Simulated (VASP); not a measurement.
# GaAs (F-43m) in VASP: single point with LDA

Aim: the single point of GaAs with LDA.

Program: VASP 6.6.1. These are calculated values, not measurements. Logs are shortened: lines on timing, memory, paths and dates and some standing lists are left out, and cuts for length are marked.

**1. The cell of the first run**

The structure is cubic, space group F-43m (No. 216). The conventional cell has a = 5.603 Å, b = 5.603 Å, c = 5.603 Å, α = 90.00°, β = 90.00°, γ = 90.00°. Ga (site symmetry -43m) has 4 As at 2.43 Å within 3.2 Å. As (site symmetry -43m) has 4 Ga at 2.43 Å within 3.2 Å.

**2. Single point, LDA**

File INCAR:

```
PREC = Accurate
ENCUT = 500
EDIFF = 1E-6
ISMEAR = 0
SIGMA = 0.02
LREAL = False
LASPH = True
NELM = 120
ALGO = Normal
ISIF = 2
LWAVE = False
LCHARG = False
GGA = CA
NBANDS = 16
GGA_COMPAT = False
```

File KPOINTS:

```
Automatic mesh
0
Gamma
  12 12 12
```

File POSCAR:

```
GaAs
1.0
    0.0000000000      2.8016907855      2.8016907855
    2.8016907855      0.0000000000      2.8016907855
    2.8016907855      2.8016907855      0.0000000000
Ga As
1 1
Direct
    0.0000000000      0.0000000000      0.0000000000
    0.7500000000      0.7500000000      0.7500000000
```

Potentials or basis: VASP PAW LDA potentials, release 64 (Ga_d, As).

Command:

```bash
> cat potpaw_LDA.64/Ga_d/POTCAR potpaw_LDA.64/As/POTCAR > POTCAR
> mpirun -np 1 vasp_std > vasp.out
```

OUTCAR:

```text
PREC = Accurate
   ENCUT = 500
   EDIFF = 1E-6
   ISMEAR = 0
   LREAL = False
   LASPH = True
   NELM = 120
   ISIF = 2
   GGA = CA

 ion  position               nearest neighbor table
   1  0.000  0.000  0.000-   2 2.43   2 2.43   2 2.43   2 2.43
   2  0.750  0.750  0.750-   1 2.43   1 2.43   1 2.43   1 2.43

  LATTYP: Found a face centered cubic cell.
 ALAT       =     5.6033815710

  Lattice vectors:

 A1 = (   0.0000000000,   2.8016907855,   2.8016907855)
 A2 = (   2.8016907855,   0.0000000000,   2.8016907855)
 A3 = (   2.8016907855,   2.8016907855,   0.0000000000)

Analysis of symmetry for initial positions (statically):
=====================================================================
 Subroutine PRICEL returns:
 Original cell was already a primitive cell.

 Routine SETGRP: Setting up the symmetry group for a
 face centered cubic supercell.

 Subroutine GETGRP returns: Found 24 space group operations
 (whereof 24 operations were pure point group operations)
 out of a pool of 48 trial point group operations.

The static configuration has the point symmetry T_d .

Analysis of symmetry for dynamics (positions and initial velocities):
=====================================================================
 Subroutine PRICEL returns:
 Original cell was already a primitive cell.

 Routine SETGRP: Setting up the symmetry group for a
 face centered cubic supercell.

 Subroutine GETGRP returns: Found 24 space group operations
 (whereof 24 operations were pure point group operations)
 out of a pool of 48 trial point group operations.

The dynamic configuration has the point symmetry T_d .

 Subroutine INISYM returns: Found 24 space group operations
 (whereof 24 operations are pure point group operations),
 and found     1 'primitive' translations

----------------------------------------------------------------------------------------

                                     Primitive cell

  volume of cell :      43.9836

  direct lattice vectors                    reciprocal lattice vectors
     0.000000000  2.801690785  2.801690785    -0.178463663  0.178463663  0.178463663
     2.801690785  0.000000000  2.801690785     0.178463663 -0.178463663  0.178463663
     2.801690785  2.801690785  0.000000000     0.178463663  0.178463663 -0.178463663

  length of vectors
     3.962189106  3.962189106  3.962189106     0.309108132  0.309108132  0.309108132

  position of ions in fractional coordinates (direct lattice)
     0.000000000  0.000000000  0.000000000
     0.750000000  0.750000000  0.750000000

  ion indices of the primitive-cell ions
   primitive index   ion index
                 1           1
                 2           2

----------------------------------------------------------------------------------------

 KPOINTS: Automatic mesh

Automatic generation of k-mesh.
 Grid dimensions read from file:
 generate k-points for:   12   12   12

 Generating k-lattice:

  Cartesian coordinates                     Fractional coordinates (reciprocal lattice)
    -0.014871972  0.014871972  0.014871972     0.083333333  0.000000000  0.000000000
     0.014871972 -0.014871972  0.014871972     0.000000000  0.083333333  0.000000000
     0.014871972  0.014871972 -0.014871972     0.000000000  0.000000000  0.083333333

  Length of vectors
     0.025759011  0.025759011  0.025759011

  Shift w.r.t. Gamma in fractional coordinates (k-lattice)
     0.000000000  0.000000000  0.000000000

 Subroutine IBZKPT returns following result:
 ===========================================

 Found     72 irreducible k-points:

 Following reciprocal coordinates:
            Coordinates               Weight
  0.000000  0.000000  0.000000      1.000000
  0.083333  0.000000  0.000000      8.000000
  0.166667  0.000000  0.000000      8.000000
  0.250000  0.000000  0.000000      8.000000
  0.333333  0.000000  0.000000      8.000000
  0.416667  0.000000  0.000000      8.000000
[... 16 lines left out ...]
  0.500000  0.166667  0.000000     24.000000
 -0.416667  0.166667  0.000000     24.000000
 [... further k-points ...]
   k-points           NKPTS =     72   k-points in BZ     NKDIM =     72   number of bands    NBANDS=     16
   number of dos      NEDOS =    301   number of ions     NIONS =      2
   total plane-waves  NPLWV =  27000
   dimension x,y,z NGX =    30 NGY =   30 NGZ =   30
   dimension x,y,z NGXF=    60 NGYF=   60 NGZF=   60
   ions per type =               1   1
   NGX,Y,Z   is equivalent  to a cutoff of  12.59, 12.59, 12.59 a.u.
   NGXF,Y,Z  is equivalent  to a cutoff of  25.17, 25.17, 25.17 a.u.
 SYSTEM =  unknown system
   PREC   = accura    normal or accurate (medium, high low for compatibility)
   ISTART =      0    job   : 0-new  1-cont  2-samecut
   ICHARG =      2    charge: 1-file 2-atom 10-const
   ISPIN  =      1    spin polarized calculation?
   LNONCOLLINEAR =      F non collinear calculations
   LSORBIT =      F    spin-orbit coupling
   LASPH  =      T    aspherical Exc in radial PAW
   ENCUT  =  500.0 eV  36.75 Ry    6.06 a.u.   7.22  7.22  7.22*2*pi/ulx,y,z
   NELM   =    120;   NELMIN=  2; NELMDL= -5     # of ELM steps
   EDIFF  = 0.1E-05   stopping-criterion for ELM
   LREAL  =      F    real-space projection
   EDIFFG = 0.1E-04   stopping-criterion for IOM
   NSW    =      0    number of steps for IOM
   IBRION =     -1    ionic relax: 0-MD 1-quasi-New 2-CG
   NFREE  =      0    steps in history (QN), initial steepest desc. (CG)
   ISIF   =      2    stress and relaxation
   ISYM   =      2    0-nonsym 1-usesym 2-fastsym
   POTIM  = 0.5000    time-step for ionic-motion
   TEBEG  =    0.0;   TEEND  =   0.0 temperature during run
   PSTRESS=    0.0 pullay stress
   NELECT =      18.0000    total number of electrons
   NUPDOWN=      -1.0000    fix difference up-down
   EMIN   =  10.00;   EMAX   =-10.00  energy-range for DOS
   EFERMI =   0.00;   METHOD = LEGACY
   ISMEAR =     0;   SIGMA  =   0.02  broadening in eV -4-tet -1-fermi 0-gaus
   EFERMI_NEDOS =   21; number of points for ismear=-14 and -15
   IALGO  =     38    algorithm
   IMIX   =      4    mixing-type and parameters
     AMIX     =   0.40;   BMIX     =  1.00
     AMIX_MAG =   1.60;   BMIX_MAG =  1.00
  volume/ion in A,a.u.               =      21.99       148.41
  Fermi-wavevector in a.u.,A,eV,Ry     =   1.215445  2.296859 20.099990  1.477308
  Thomas-Fermi vector in A             =   2.350832
   LORBIT       =      0    0 simple, 1 ext, 2 COOP (PROOUT), +10 PAW based schemes
   GGA     = CA    functional components
   LHFCALC =     F    Hartree Fock is set to
   AEXX    =    0.0000 exact exchange contribution
   IVDW    =     0    specifies the selected vdW correction
   LEPSILON=     F    determine dielectric tensor
   LRPA    =     F    only Hartree local field effects (RPA)
 non-spin polarized calculation
 Gauss-broadening in eV      SIGMA  =   0.02
  energy-cutoff  :      500.00
  volume of cell :       43.98
 maximum number of plane-waves:      1139
 NGX is ok and might be reduce to    30
   NGX = 15   NGY = 15   NGZ = 15

 number of electron      18.0000013 magnetization

 Free energy of the ion-electron system (eV)
  ---------------------------------------------------
  ext. energy  EPLUGINS =         0.00000000
  ---------------------------------------------------
  free energy    TOTEN  =        -9.64197154 eV

  energy without entropy =       -9.64197154  energy(sigma->0) =       -9.64197154

 E-fermi :   4.2131     XC(G=0): -10.0314

 val. band max:        4.0595317936   @ k =   0.0000   0.0000   0.0000
 cond. band min:       4.5949185119   @ k =   0.0000   0.0000   0.0000
 fundamental gap:      0.5353867183
 Fermi energy:         4.2130861375

 k-point     1 :       0.0000    0.0000    0.0000
  band No.  band energies     occupation
      1     -10.9184      2.00000
      2     -10.9184      2.00000
      3     -10.9184      2.00000
      4     -10.8336      2.00000
      5     -10.8336      2.00000
      6      -8.9002      2.00000
[... 8 lines left out ...]
     15      14.2986      0.00000
     16      14.2986      0.00000

 k-point     2 :       0.0833    0.0000    0.0000
  band No.  band energies     occupation
      1     -10.9253      2.00000
      2     -10.9167      2.00000
      3     -10.9167      2.00000
      4     -10.8337      2.00000
      5     -10.8337      2.00000
      6      -8.8153      2.00000
[... 8 lines left out ...]
     15      13.7027      0.00000
     16      13.7027      0.00000

 k-point     3 :       0.1667    0.0000    0.0000
  band No.  band energies     occupation
      1     -10.9429      2.00000
      2     -10.9120      2.00000
      3     -10.9120      2.00000
      4     -10.8338      2.00000
      5     -10.8338      2.00000
      6      -8.5676      2.00000
[... 8 lines left out ...]
     15      13.1269      0.00000
     16      13.1269      0.00000

 k-point     4 :       0.2500    0.0000    0.0000
  band No.  band energies     occupation
      1     -10.9650      2.00000
      2     -10.9063      2.00000
      3     -10.9063      2.00000
      4     -10.8333      2.00000
      5     -10.8333      2.00000
      6      -8.1807      2.00000
[... 8 lines left out ...]
     15      13.1086      0.00000
     16      13.1086      0.00000

 k-point     5 :       0.3333    0.0000    0.0000
  band No.  band energies     occupation
      1     -10.9853      2.00000
      2     -10.9014      2.00000
      3     -10.9014      2.00000
      4     -10.8319      2.00000
      5     -10.8319      2.00000
      6      -7.7049      2.00000
[... 8 lines left out ...]
     15      13.7653      0.00000
     16      13.7653      0.00000

 k-point     6 :       0.4167    0.0000    0.0000
  band No.  band energies     occupation
      1     -10.9993      2.00000
      2     -10.8985      2.00000
      3     -10.8985      2.00000
      4     -10.8302      2.00000
      5     -10.8302      2.00000
      6      -7.2549      2.00000
[... 8 lines left out ...]
     15      14.9389      0.00000
     16      14.9389      0.00000

 k-point     7 :       0.5000    0.0000    0.0000
  band No.  band energies     occupation
      1     -11.0043      2.00000
      2     -10.8976      2.00000
      3     -10.8976      2.00000
      4     -10.8295      2.00000
      5     -10.8295      2.00000
      6      -7.0519      2.00000
[... 8 lines left out ...]
     15      16.0107      0.00000
     16      16.0107      0.00000

 k-point     8 :       0.0833    0.0833    0.0000
  band No.  band energies     occupation
      1     -10.9293      2.00000
      2     -10.9150      2.00000
      3     -10.9150      2.00000
      4     -10.8350      2.00000
      5     -10.8326      2.00000
      6      -8.7870      2.00000
[... 8 lines left out ...]
     15      12.9179      0.00000
     16      14.4123      0.00000

 k-point     9 :       0.1667    0.0833    0.0000
  band No.  band energies     occupation
      1     -10.9436      2.00000
      2     -10.9113      2.00000
      3     -10.9104      2.00000
      4     -10.8364      2.00000
      5     -10.8318      2.00000
      6      -8.5936      2.00000
[... 8 lines left out ...]
     15      13.0438      0.00000
     16      14.0642      0.00000
[... 172 lines left out ...]
 k-point    19 :       0.1667    0.1667    0.0000
  band No.  band energies     occupation
      1     -10.9558      2.00000
      2     -10.9056      2.00000
      3     -10.9056      2.00000
      4     -10.8394      2.00000
      5     -10.8301      2.00000
      6      -8.4570      2.00000
[... 8 lines left out ...]
     15      13.6385      0.00000
     16      14.7523      0.00000

 k-point    20 :       0.2500    0.1667    0.0000
  band No.  band energies     occupation
      1     -10.9722      2.00000
      2     -10.9003      2.00000
      3     -10.8994      2.00000
      4     -10.8419      2.00000
      5     -10.8287      2.00000
      6      -8.1690      2.00000
[... 8 lines left out ...]
     15      14.5260      0.00000
     16      14.7503      0.00000

 k-point    21 :       0.3333    0.1667    0.0000
  band No.  band energies     occupation
      1     -10.9885      2.00000
      2     -10.8964      2.00000
      3     -10.8937      2.00000
      4     -10.8426      2.00000
      5     -10.8275      2.00000
      6      -7.7591      2.00000
[... 8 lines left out ...]
     15      14.7790      0.00000
     16      15.0697      0.00000

 k-point    22 :       0.4167    0.1667    0.0000
  band No.  band energies     occupation
      1     -11.0014      2.00000
      2     -10.8941      2.00000
      3     -10.8900      2.00000
      4     -10.8410      2.00000
      5     -10.8270      2.00000
      6      -7.2932      2.00000
[... 8 lines left out ...]
     15      15.0309      0.00000
     16      15.9467      0.00000

 k-point    23 :       0.5000    0.1667    0.0000
  band No.  band energies     occupation
      1     -11.0086      2.00000
      2     -10.8933      2.00000
      3     -10.8887      2.00000
      4     -10.8378      2.00000
      5     -10.8280      2.00000
      6      -6.9175      2.00000
[... 8 lines left out ...]
     15      15.6378      0.00000
     16      16.0383      0.00000

 k-point    24 :      -0.4167    0.1667    0.0000
  band No.  band energies     occupation
      1     -11.0086      2.00000
      2     -10.8936      2.00000
      3     -10.8897      2.00000
      4     -10.8346      2.00000
      5     -10.8307      2.00000
      6      -6.8559      2.00000
[... 8 lines left out ...]
     15      14.4883      0.00000
     16      15.1638      0.00000

 [... further k-points ...]

------------------------ aborting loop because EDIFF is reached ----------------------------------------

  FORCE on cell =-STRESS in cart. coord.  units (eV):
  Direction    XX          YY          ZZ          XY          YZ          ZX
  --------------------------------------------------------------------------------------
  -------------------------------------------------------------------------------------
  Total        0.0850909      0.0850909      0.0850909      0.0000000      0.0000000     -0.0000000
  in kB        3.0995806      3.0995806      3.0995806      0.0000000      0.0000000     -0.0000000
  external PRESSURE =       3.0995806 kB  Pullay stress =       0.0000000 kB

 VOLUME and BASIS-vectors are now :
 -----------------------------------------------------------------------------
  energy-cutoff  :      500.00
  volume of cell :       43.98
      direct lattice vectors                 reciprocal lattice vectors
     0.000000000  2.801690785  2.801690785    -0.178463663  0.178463663  0.178463663
     2.801690785  0.000000000  2.801690785     0.178463663 -0.178463663  0.178463663
     2.801690785  2.801690785  0.000000000     0.178463663  0.178463663 -0.178463663

 POSITION                                       TOTAL-FORCE (eV/Angst)
 -----------------------------------------------------------------------------------
      0.00000      0.00000      0.00000        -0.000000      0.000000      0.000000
      4.20254      4.20254      4.20254         0.000000     -0.000000     -0.000000
 -----------------------------------------------------------------------------------
    total drift:                                0.000000      0.000000      0.000000

  FREE ENERGIE OF THE ION-ELECTRON SYSTEM (eV)
  ---------------------------------------------------
  free  energy   TOTEN  =        -9.6419715358 eV

  energy  without entropy=       -9.6419715358  energy(sigma->0) =       -9.64197154
```

Wall time 62 s (1 thread of Intel Xeon (Emerald Rapids), shared host); peak memory 0.18 GiB.

What came out:

```
Free energy            : -9.6420 eV
Pressure               : 0.3 GPa
Band gap on the k mesh : 0.54 eV
```

Caveat: semilocal functionals underestimate gaps, and a narrow one can read as zero.
